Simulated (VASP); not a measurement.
# SiF7 (P23) in VASP: a series of runs

The runs below take SiF7 through single point, with PBE.

Program: VASP 6.6.1. These are calculated values, not measurements. Logs are shortened: lines on timing, memory, paths and dates and some standing lists are left out, and cuts for length are marked.

**1. The cell of the first run**

It takes space group P23 (No. 195, cubic). The conventional cell has a = 7.829 Å, b = 7.829 Å, c = 7.829 Å, α = 90.00°, β = 90.00°, γ = 90.00°. Si (site symmetry 23) has 4 F at 1.58 Å within 2.1 Å. Within 2.1 Å of Si (site symmetry 23) lie 4 F at 1.58 Å. Within 2.1 Å of F (site symmetry 3) lie 1 Si at 1.58 Å. F (site symmetry 2) has 1 F at 1.41 Å within 1.9 Å. F (site symmetry 3) has 1 Si at 1.58 Å within 2.1 Å.

**2. Single point, PBE**

Input file INCAR:

```
SYSTEM = SiF7
PREC = Accurate
ENCUT = 520
EDIFF = 1E-6
ISMEAR = 0
SIGMA = 0.1
LREAL = Auto
LASPH = .True.
NELM = 60
ALGO = Normal
ISIF = 2
LWAVE = .False.
LCHARG = .False.
GGA = PE
NBANDS = 67
```

Input file KPOINTS:

```
regular mesh
0
Gamma
  2 2 2
  0 0 0
```

Input file POSCAR:

```
SiF7
1.0
    7.8292799952      0.0000000000      0.0000000000
    0.0000000000      7.8292799952      0.0000000000
    0.0000000000      0.0000000000      7.8292799952
Si F
2 14
Direct
    0.5000000000      0.5000000000      0.5000000000
    0.0000000000      0.0000000000      0.0000000000
    0.3837037537      0.3837037537      0.6162962463
    0.3837037537      0.6162962463      0.3837037537
    0.6162962463      0.6162962463      0.6162962463
    0.6162962463      0.3837037537      0.3837037537
    0.5000000000      0.0903250693      0.0000000000
    0.5000000000      0.9096749307      0.0000000000
    0.0000000000      0.5000000000      0.9096749307
    0.0000000000      0.5000000000      0.0903250693
    0.9096749307      0.0000000000      0.5000000000
    0.0903250693      0.0000000000      0.5000000000
    0.8837518739      0.8837518739      0.1162481261
    0.1162481261      0.8837518739      0.8837518739
    0.8837518739      0.1162481261      0.8837518739
    0.1162481261      0.1162481261      0.1162481261
```

Potentials or basis: VASP PAW PBE potentials, release 64 (Si, F).

Started as:

```sh
cat potpaw_PBE.64/Si/POTCAR potpaw_PBE.64/F/POTCAR > POTCAR
mpirun -np 1 vasp_std > vasp.out
```

OUTCAR:

```text
SYSTEM = SiF7
   PREC = Accurate
   ENCUT = 520
   EDIFF = 1E-6
   ISMEAR = 0
   LREAL = Auto
   LASPH = .True.
   NELM = 60
   ISIF = 2
   GGA = PE

 ion  position               nearest neighbor table
   1  0.500  0.500  0.500-   3 1.58   4 1.58   5 1.58   6 1.58
   2  0.000  0.000  0.000-  13 1.58  14 1.58  15 1.58  16 1.58
   3  0.384  0.384  0.616-   1 1.58
   4  0.384  0.616  0.384-   1 1.58
   5  0.616  0.616  0.616-   1 1.58
   6  0.616  0.384  0.384-   1 1.58
   7  0.500  0.090  0.000-   8 1.41
   8  0.500  0.910  0.000-   7 1.41
   9  0.000  0.500  0.910-  10 1.41
  10  0.000  0.500  0.090-   9 1.41
  11  0.910  0.000  0.500-  12 1.41
  12  0.090  0.000  0.500-  11 1.41
  13  0.884  0.884  0.116-   2 1.58
  14  0.116  0.884  0.884-   2 1.58
  15  0.884  0.116  0.884-   2 1.58
  16  0.116  0.116  0.116-   2 1.58

  LATTYP: Found a simple cubic cell.
 ALAT       =     7.8292799952

  Lattice vectors:

 A1 = (   7.8292799952,   0.0000000000,   0.0000000000)
 A2 = (   0.0000000000,   7.8292799952,   0.0000000000)
 A3 = (   0.0000000000,   0.0000000000,   7.8292799952)

Analysis of symmetry for initial positions (statically):
=====================================================================
 Subroutine PRICEL returns:
 Original cell was already a primitive cell.

 Routine SETGRP: Setting up the symmetry group for a
 simple cubic supercell.

 Subroutine GETGRP returns: Found 12 space group operations
 (whereof 12 operations were pure point group operations)
 out of a pool of 48 trial point group operations.

The static configuration has the point symmetry T   .

Analysis of symmetry for dynamics (positions and initial velocities):
=====================================================================
 Subroutine PRICEL returns:
 Original cell was already a primitive cell.

 Routine SETGRP: Setting up the symmetry group for a
 simple cubic supercell.

 Subroutine GETGRP returns: Found 12 space group operations
 (whereof 12 operations were pure point group operations)
 out of a pool of 48 trial point group operations.

The dynamic configuration has the point symmetry T   .

 Subroutine INISYM returns: Found 12 space group operations
 (whereof 12 operations are pure point group operations),
 and found     1 'primitive' translations

----------------------------------------------------------------------------------------

                                     Primitive cell

  volume of cell :     479.9163

  direct lattice vectors                    reciprocal lattice vectors
     7.829279995  0.000000000  0.000000000     0.127725666  0.000000000  0.000000000
     0.000000000  7.829279995  0.000000000     0.000000000  0.127725666  0.000000000
     0.000000000  0.000000000  7.829279995     0.000000000  0.000000000  0.127725666

  length of vectors
     7.829279995  7.829279995  7.829279995     0.127725666  0.127725666  0.127725666

  position of ions in fractional coordinates (direct lattice)
     0.500000000  0.500000000  0.500000000
     0.000000000  0.000000000  0.000000000
     0.383703754  0.383703754  0.616296246
     0.383703754  0.616296246  0.383703754
     0.616296246  0.616296246  0.616296246
     0.616296246  0.383703754  0.383703754
[... 8 lines left out ...]
     0.883751874  0.116248126  0.883751874
     0.116248126  0.116248126  0.116248126

  ion indices of the primitive-cell ions
   primitive index   ion index
                 1           1
                 2           2
                 3           3
                 4           4
                 5           5
                 6           6
[... 8 lines left out ...]
                15          15
                16          16

----------------------------------------------------------------------------------------

 KPOINTS: regular mesh

Automatic generation of k-mesh.
 Grid dimensions read from file:
 generate k-points for:    2    2    2

 Generating k-lattice:

  Cartesian coordinates                     Fractional coordinates (reciprocal lattice)
     0.063862833  0.000000000  0.000000000     0.500000000  0.000000000  0.000000000
     0.000000000  0.063862833  0.000000000     0.000000000  0.500000000  0.000000000
     0.000000000  0.000000000  0.063862833     0.000000000  0.000000000  0.500000000

  Length of vectors
     0.063862833  0.063862833  0.063862833

  Shift w.r.t. Gamma in fractional coordinates (k-lattice)
     0.000000000  0.000000000  0.000000000

 Subroutine IBZKPT returns following result:
 ===========================================

 Found      4 irreducible k-points:

 Following reciprocal coordinates:
            Coordinates               Weight
  0.000000  0.000000  0.000000      1.000000
  0.500000  0.000000  0.000000      3.000000
  0.500000  0.500000  0.000000      3.000000
  0.500000  0.500000  0.500000      1.000000
   k-points           NKPTS =      4   k-points in BZ     NKDIM =      4   number of bands    NBANDS=     67
   number of dos      NEDOS =    301   number of ions     NIONS =     16
   total plane-waves  NPLWV = 216000
   dimension x,y,z NGX =    60 NGY =   60 NGZ =   60
   dimension x,y,z NGXF=   120 NGYF=  120 NGZF=  120
   ions per type =               2  14
   NGX,Y,Z   is equivalent  to a cutoff of  12.74, 12.74, 12.74 a.u.
   NGXF,Y,Z  is equivalent  to a cutoff of  25.48, 25.48, 25.48 a.u.
 SYSTEM =  SiF7
   PREC   = accura    normal or accurate (medium, high low for compatibility)
   ISTART =      0    job   : 0-new  1-cont  2-samecut
   ICHARG =      2    charge: 1-file 2-atom 10-const
   ISPIN  =      1    spin polarized calculation?
   LNONCOLLINEAR =      F non collinear calculations
   LSORBIT =      F    spin-orbit coupling
   LASPH  =      T    aspherical Exc in radial PAW
   ENCUT  =  520.0 eV  38.22 Ry    6.18 a.u.  14.56 14.56 14.56*2*pi/ulx,y,z
   NELM   =     60;   NELMIN=  2; NELMDL= -5     # of ELM steps
   EDIFF  = 0.1E-05   stopping-criterion for ELM
   LREAL  =      T    real-space projection
   EDIFFG = 0.1E-04   stopping-criterion for IOM
   NSW    =      0    number of steps for IOM
   IBRION =     -1    ionic relax: 0-MD 1-quasi-New 2-CG
   NFREE  =      0    steps in history (QN), initial steepest desc. (CG)
   ISIF   =      2    stress and relaxation
   ISYM   =      2    0-nonsym 1-usesym 2-fastsym
   POTIM  = 0.5000    time-step for ionic-motion
   TEBEG  =    0.0;   TEEND  =   0.0 temperature during run
   PSTRESS=    0.0 pullay stress
   NELECT =     106.0000    total number of electrons
   NUPDOWN=      -1.0000    fix difference up-down
   EMIN   =  10.00;   EMAX   =-10.00  energy-range for DOS
   EFERMI =   0.00;   METHOD = LEGACY
   ISMEAR =     0;   SIGMA  =   0.10  broadening in eV -4-tet -1-fermi 0-gaus
   EFERMI_NEDOS =   21; number of points for ismear=-14 and -15
   IALGO  =     38    algorithm
   IMIX   =      4    mixing-type and parameters
     AMIX     =   0.40;   BMIX     =  1.00
     AMIX_MAG =   1.60;   BMIX_MAG =  1.00
  volume/ion in A,a.u.               =      29.99       202.41
  Fermi-wavevector in a.u.,A,eV,Ry     =   0.989589  1.870052 13.324006  0.979287
  Thomas-Fermi vector in A             =   2.121199
   LORBIT       =      0    0 simple, 1 ext, 2 COOP (PROOUT), +10 PAW based schemes
   GGA     = PE    functional components
   LHFCALC =     F    Hartree Fock is set to
   AEXX    =    0.0000 exact exchange contribution
   IVDW    =     0    specifies the selected vdW correction
   LEPSILON=     F    determine dielectric tensor
   LRPA    =     F    only Hartree local field effects (RPA)
 non-spin polarized calculation
 Gauss-broadening in eV      SIGMA  =   0.10
  energy-cutoff  :      520.00
  volume of cell :      479.92
 maximum number of plane-waves:     12965
 NGX is ok and might be reduce to    60
   NGX = 29   NGY = 29   NGZ = 29

 number of electron     105.9999947 magnetization

 Free energy of the ion-electron system (eV)
  ---------------------------------------------------
  ext. energy  EPLUGINS =         0.00000000
  ---------------------------------------------------
  free energy    TOTEN  =       -67.28156175 eV

  energy without entropy =      -67.28156175  energy(sigma->0) =      -67.28156175

 E-fermi :  -6.1036     XC(G=0):  -5.2225

 val. band max:       -6.6547186343   @ k =   0.5000   0.0000   0.0000
 cond. band min:      -3.1479607974   @ k =   0.5000   0.5000   0.0000
 fundamental gap:      3.5067578369
 Fermi energy:        -6.1035855785

 k-point     1 :       0.0000    0.0000    0.0000
  band No.  band energies     occupation
      1     -31.2514      2.00000
      2     -31.2504      2.00000
      3     -31.2504      2.00000
      4     -28.9585      2.00000
      5     -28.8425      2.00000
      6     -28.0461      2.00000
[... 57 lines left out ...]
     64       4.2698      0.00000
     65       4.5452      0.00000

 k-point     2 :       0.5000    0.0000    0.0000
  band No.  band energies     occupation
      1     -31.2509      2.00000
      2     -31.2506      2.00000
      3     -31.2503      2.00000
      4     -28.9581      2.00000
      5     -28.8423      2.00000
      6     -28.0461      2.00000
[... 57 lines left out ...]
     64       3.8140      0.00000
     65       3.9922      0.00000

 k-point     3 :       0.5000    0.5000    0.0000
  band No.  band energies     occupation
      1     -31.2507      2.00000
      2     -31.2506      2.00000
      3     -31.2505      2.00000
      4     -28.9581      2.00000
      5     -28.8426      2.00000
      6     -28.0462      2.00000
[... 57 lines left out ...]
     64       4.3155      0.00000
     65       4.3531      0.00000

 k-point     4 :       0.5000    0.5000    0.5000
  band No.  band energies     occupation
      1     -31.2504      2.00000
      2     -31.2504      2.00000
      3     -31.2504      2.00000
      4     -28.9580      2.00000
      5     -28.8427      2.00000
      6     -28.0460      2.00000
[... 57 lines left out ...]
     64       3.1293      0.00000
     65       5.1372      0.00000
 [bands above 65 left out]

------------------------ aborting loop because EDIFF is reached ----------------------------------------

  FORCE on cell =-STRESS in cart. coord.  units (eV):
  Direction    XX          YY          ZZ          XY          YZ          ZX
  --------------------------------------------------------------------------------------
  -------------------------------------------------------------------------------------
  Total        0.9873549      0.9873549      0.9873549      0.0000000      0.0000000      0.0000000
  in kB        3.2962367      3.2962367      3.2962367      0.0000000      0.0000000      0.0000000
  external PRESSURE =       3.2962367 kB  Pullay stress =       0.0000000 kB

 VOLUME and BASIS-vectors are now :
 -----------------------------------------------------------------------------
  energy-cutoff  :      520.00
  volume of cell :      479.92
      direct lattice vectors                 reciprocal lattice vectors
     7.829279995  0.000000000  0.000000000     0.127725666  0.000000000  0.000000000
     0.000000000  7.829279995  0.000000000     0.000000000  0.127725666  0.000000000
     0.000000000  0.000000000  7.829279995     0.000000000  0.000000000  0.127725666

 POSITION                                       TOTAL-FORCE (eV/Angst)
 -----------------------------------------------------------------------------------
      3.91464      3.91464      3.91464         0.000000     -0.000000     -0.000000
      0.00000      0.00000      0.00000         0.000000     -0.000000     -0.000000
      3.00412      3.00412      4.82516        -0.136863     -0.136863      0.136863
      3.00412      4.82516      3.00412        -0.136863      0.136863     -0.136863
      4.82516      4.82516      4.82516         0.136863      0.136863      0.136863
      4.82516      3.00412      3.00412         0.136863     -0.136863     -0.136863
[... 8 lines left out ...]
      6.91914      0.91014      6.91914        -0.136545      0.136545     -0.136545
      0.91014      0.91014      0.91014         0.136545      0.136545      0.136545
 -----------------------------------------------------------------------------------
    total drift:                               -0.000000      0.000000      0.000000

  FREE ENERGIE OF THE ION-ELECTRON SYSTEM (eV)
  ---------------------------------------------------
  free  energy   TOTEN  =       -67.2815617522 eV

  energy  without entropy=      -67.2815617522  energy(sigma->0) =      -67.28156175
```

It took 2.5 min on 1 thread of AMD EPYC 7R13 (Zen 3), shared host; peak memory 0.44 GiB.

Results:

```yaml
Free_energy: -67.2816 eV
Pressure: 0.3 GPa
Largest_force: 0.366 eV/Å
Band_gap_on_the_k_mesh: 3.51 eV
```

Forces on the atoms (eV/Å):
```
Si   0.000  0.000  0.000
Si   0.000  0.000  0.000
F   -0.137 -0.137  0.137
F   -0.137  0.137 -0.137
F    0.137  0.137  0.137
F    0.137 -0.137 -0.137
F    0.000  0.366  0.000
F    0.000 -0.366  0.000
F    0.000  0.000 -0.366
F    0.000  0.000  0.366
F   -0.366  0.000  0.000
F    0.366  0.000  0.000
F   -0.137 -0.137  0.137
F    0.137 -0.137 -0.137
F   -0.137  0.137 -0.137
F    0.137  0.137  0.137
```

A k mesh can miss the band edges.

**3. Single point, PBE**

Input file INCAR:

```
SYSTEM = SiF7
PREC = Accurate
ENCUT = 520
EDIFF = 1E-7
ISMEAR = 0
SIGMA = 0.02
LREAL = Auto
LASPH = .True.
NELM = 80
ALGO = Normal
ISIF = 2
LWAVE = .False.
LCHARG = .True.
GGA = PE
LELF = .True.
LVHAR = .True.
NBANDS = 67
```

Input file KPOINTS:

```
Automatic mesh
0
Gamma
  4 4 4
  0 0 0
```

POSCAR is that of step 2.

Potentials or basis: VASP PAW PBE potentials, release 64 (Si, F).

Started as:

```sh
cat potpaw_PBE.64/Si/POTCAR potpaw_PBE.64/F/POTCAR > POTCAR
mpirun -np 1 vasp_std > vasp.out
```

OUTCAR:

```text
SYSTEM = SiF7
   PREC = Accurate
   ENCUT = 520
   EDIFF = 1E-7
   ISMEAR = 0
   LREAL = Auto
   LASPH = .True.
   NELM = 80
   ISIF = 2
   GGA = PE

 ion  position               nearest neighbor table
   1  0.500  0.500  0.500-   3 1.58   4 1.58   5 1.58   6 1.58
   2  0.000  0.000  0.000-  13 1.58  14 1.58  15 1.58  16 1.58
   3  0.384  0.384  0.616-   1 1.58
   4  0.384  0.616  0.384-   1 1.58
   5  0.616  0.616  0.616-   1 1.58
   6  0.616  0.384  0.384-   1 1.58
   7  0.500  0.090  0.000-   8 1.41
   8  0.500  0.910  0.000-   7 1.41
   9  0.000  0.500  0.910-  10 1.41
  10  0.000  0.500  0.090-   9 1.41
  11  0.910  0.000  0.500-  12 1.41
[... 966 lines left out ...]
  Total        0.9952880      0.9952880      0.9952880      0.0000000      0.0000000     -0.0000000
  in kB        3.3227211      3.3227211      3.3227211      0.0000000      0.0000000     -0.0000000
  external PRESSURE =       3.3227211 kB  Pullay stress =       0.0000000 kB

 VOLUME and BASIS-vectors are now :
 -----------------------------------------------------------------------------
  energy-cutoff  :      520.00
  volume of cell :      479.92
      direct lattice vectors                 reciprocal lattice vectors
     7.829279995  0.000000000  0.000000000     0.127725666  0.000000000  0.000000000
     0.000000000  7.829279995  0.000000000     0.000000000  0.127725666  0.000000000
     0.000000000  0.000000000  7.829279995     0.000000000  0.000000000  0.127725666

 POSITION                                       TOTAL-FORCE (eV/Angst)
 -----------------------------------------------------------------------------------
      3.91464      3.91464      3.91464         0.000000      0.000000     -0.000000
      0.00000      0.00000      0.00000         0.000000      0.000000     -0.000000
      3.00412      3.00412      4.82516        -0.136791     -0.136791      0.136791
      3.00412      4.82516      3.00412        -0.136791      0.136791     -0.136791
      4.82516      4.82516      4.82516         0.136791      0.136791      0.136791
      4.82516      3.00412      3.00412         0.136791     -0.136791     -0.136791
[... 8 lines left out ...]
      6.91914      0.91014      6.91914        -0.136714      0.136714     -0.136714
      0.91014      0.91014      0.91014         0.136714      0.136714      0.136714
 -----------------------------------------------------------------------------------
    total drift:                               -0.000000      0.000000      0.000000

  FREE ENERGIE OF THE ION-ELECTRON SYSTEM (eV)
  ---------------------------------------------------
  free  energy   TOTEN  =       -67.2820841540 eV

  energy  without entropy=      -67.2820841540  energy(sigma->0) =      -67.28208415
```

stdout:

```text
POSCAR found type information on POSCAR SiF
 POSCAR found :  2 types and      16 ions
 scaLAPACK will be used
 LDA part: xc-table for (Slater+PW92), standard interpolation
 POSCAR, INCAR and KPOINTS ok, starting setup
 FFT: planning ... GRIDC
 FFT: planning ... GRID_SOFT
 FFT: planning ... GRID
 WAVECAR not read
 entering main loop
```

Run time: 8 min. Hardware: 1 thread of AMD EPYC 7R13 (Zen 3), shared host; peak memory 0.53 GiB.

What came out:

| Property | Result |
| --- | --- |
| Free energy | -67.2821 eV |
| Pressure | 0.3 GPa |
| Largest force | 0.366 eV/Å |
| Band gap on the k mesh | 3.51 eV |

Forces on the atoms (eV/Å):
```
Si   0.000  0.000  0.000
Si   0.000  0.000  0.000
F   -0.137 -0.137  0.137
F   -0.137  0.137 -0.137
F    0.137  0.137  0.137
F    0.137 -0.137 -0.137
F    0.000  0.366  0.000
F    0.000 -0.366  0.000
F    0.000  0.000 -0.366
F    0.000  0.000  0.366
F   -0.366  0.000  0.000
F    0.366  0.000  0.000
F   -0.137 -0.137  0.137
F    0.137 -0.137 -0.137
F   -0.137  0.137 -0.137
F    0.137  0.137  0.137
```

Levels at points of the mesh, in eV from the valence-band top:
| k point | band 50 | band 51 | band 52 | band 53 | band 54 | band 55 | band 56 | band 57 |
| --- | --- | --- | --- | --- | --- | --- | --- | --- |
| (0.00, 0.00, 0.00) | -0.02 | -0.01 | -0.01 | -0.01 | 3.51 | 3.51 | 3.51 | 7.19 |
| (0.50, 0.00, 0.00) | -0.02 | -0.02 | -0.01 | 0.00 | 3.51 | 3.51 | 3.51 | 7.75 |
| (0.50, 0.50, 0.00) | -0.02 | -0.01 | 0.00 | 0.00 | 3.51 | 3.51 | 3.51 | 8.04 |
| (0.50, 0.50, 0.50) | -0.01 | -0.01 | -0.01 | -0.01 | 3.51 | 3.51 | 3.51 | 8.26 |

A k mesh can miss the band edges.
